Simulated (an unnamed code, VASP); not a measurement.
## One calculation of AlB3Sb4, two programs

INCAR

```
ALGO = Normal
EDIFF = 1E-6
ENCUT = 520
GGA = PE
ISIF = 2
ISMEAR = 0
LASPH = T
LCHARG = T
LELF = T
LREAL = F
LVHAR = T
LWAVE = F
NBANDS = 26
NELM = 100
PREC = Accurate
SIGMA = 0.01
```

KPOINTS

```
k-points
0
Gamma
  6 6 6
```

Contents of POSCAR:

```
AlB3Sb4
1.0
   -2.7946231226      2.7946231226      5.5469580280
    2.7946231226     -2.7946231226      5.5469580280
    2.7946231226      2.7946231226     -5.5469580280
B Sb Al
3 4 1
Direct
    0.7500000000      0.2500000000      0.5000000000
    0.5000000000      0.5000000000      0.0000000000
    0.2500000000      0.7500000000      0.5000000000
    0.1404666297      0.5933888547      0.0000000000
    0.8595333703      0.8595333703      0.4529222250
    0.5933888547      0.1404666297      0.0000000000
    0.4066111453      0.4066111453      0.5470777750
    0.0000000000      0.0000000000      0.0000000000
```

Input for the unnamed code:

```yaml
crystal:
  lattice:
    - [-2.7946231226, 2.7946231226, 5.546958028]
    - [2.7946231226, -2.7946231226, 5.546958028]
    - [2.7946231226, 2.7946231226, -5.546958028]
  atoms:
    - { symbol: B, position: [0.75, 0.25, 0.5] }
    - { symbol: Sb, position: [0.1404666297, 0.5933888547, 0.0] }
    - { symbol: B, position: [0.5, 0.5, 0.0] }
    - { symbol: Sb, position: [0.8595333703, 0.8595333703, 0.452922225] }
    - { symbol: B, position: [0.25, 0.75, 0.5] }
    - { symbol: Sb, position: [0.5933888547, 0.1404666297, 0.0] }
    - { symbol: Al, position: [0.0, 0.0, 0.0] }
    - { symbol: Sb, position: [0.4066111453, 0.4066111453, 0.547077775] }
kpoints:
  mp_grid: { grid: [6, 6, 6] }
hamiltonian:
  xc: pbe
scf:
  occupations: { method: fixed }
  n_extra_bands: 6
output:
  forces: true
  stress: true
  eigenvalues: true
```

Alike in both runs: task single point; functional PBE; k mesh 6 × 6 × 6; no spin polarisation.

|  | VASP | unnamed code |
| --- | --- | --- |
| version | VASP 6.6.1 | unnamed code |
| potentials or method | VASP PAW PBE potentials, release 64 (B, Sb, Al) | plane waves, PAW |
| plane-wave cutoff (eV) | 520 | 420 |
| occupations | gaussian, width 0.01 eV | fixed |
| valence electrons in the cell | 32 | 72 |

VASP gave:

* gap on the k mesh at the Fermi level (eV): 0.29
* pressure (GPa): -1.9
* rms of the force components (eV/Å): 0.012

Q: Which values does the unnamed code return?

A: gap on the k mesh at the Fermi level (eV): 0.30; pressure (GPa): -2.2; rms of the force components (eV/Å): 0.013.

VASP's potentials hold 32 valence electrons a cell and the unnamed code's 72, so a difference there can come from the potentials and not from the codes.

Spin-orbit coupling is off throughout.

Run times:

- unnamed code: 10 s of wall time on 2 threads of an Arm Neoverse V1, started by `dft run input.yaml --threads 2 --pin off --max-ram 3686MiB --backend cpu --events-out ev --progress --plain --runs-dir out`.

Each run was timed once on a shared host, so it is rough. A time includes anything else that the run computed. The unnamed code was a development build. These times show the scale of the cost.
